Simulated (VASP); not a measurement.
# BaF2: single point with PBE

BaF2:

```xyz
3
Lattice="0.0000 2.9450 3.1776 2.9450 0.0000 3.1776 2.9450 2.9450 0.0000" Properties=species:S:1:pos:R:3 pbc="T T T"
Ba    0.0000    0.0000    0.0000
F     1.4725    1.4725    1.5888
F     4.4176    4.4176    4.7663
```

This cell differs from its parent crystal: strain -0.050 along x and y, +0.025 along z.

| Item | Value |
| --- | --- |
| Program | VASP 6.6.1 |
| Task | single point |
| Functional | PBE |
| Potentials or basis | VASP PAW PBE potentials, release 64 (Ba_sv, F_h) |
| Cutoff | 1350 eV |
| k mesh | 6 × 6 × 6 |
| Occupations | gaussian, width 0.05 eV |
| Spin | no spin polarisation |

| Quantity | Value |
| --- | --- |
| Pressure | 8.0 GPa |
| Band gap on the k mesh | 6.97 eV (least direct gap 7.05 eV) |

Stress tensor (GPa, compression positive):
```
9.24 0.00 0.00
0.00 9.24 0.00
0.00 0.00 5.65
```

Levels at points of the mesh, in eV from the valence-band top:
| k point | band 8 | band 9 | band 10 | band 11 | band 12 | band 13 | band 14 | band 15 | band 16 | band 17 |
| --- | --- | --- | --- | --- | --- | --- | --- | --- | --- | --- |
| (0.00, 0.00, 0.00) | -1.81 | -1.73 | -0.28 | -0.08 | -0.08 | 6.97 | 9.08 | 9.78 | 11.39 | 12.18 |
| (0.50, 0.00, 0.00) | -1.26 | -0.80 | -0.41 | -0.26 | -0.15 | 9.20 | 9.42 | 9.63 | 10.03 | 12.10 |
| (0.50, 0.50, 0.00) | -0.44 | -0.43 | -0.43 | -0.40 | -0.40 | 7.22 | 8.83 | 11.09 | 12.25 | 12.25 |
| (0.50, 0.00, 0.50) | -0.77 | -0.38 | -0.32 | -0.19 | -0.13 | 7.27 | 9.55 | 11.09 | 12.59 | 12.61 |

Wall time 2.7 min on 1 thread of Intel(R) Xeon(R) Platinum 8259CL CPU @ 2.50GHz (Skylake/Cascade Lake) (shared host), peak memory 0.41 GiB.

Caveat: the cell differs from its parent crystal (strain -0.050 along x and y, +0.025 along z); the cell stands under pressure; spin-orbit coupling is left out, which moves the levels of the heavy elements. A k mesh can miss the band edges.
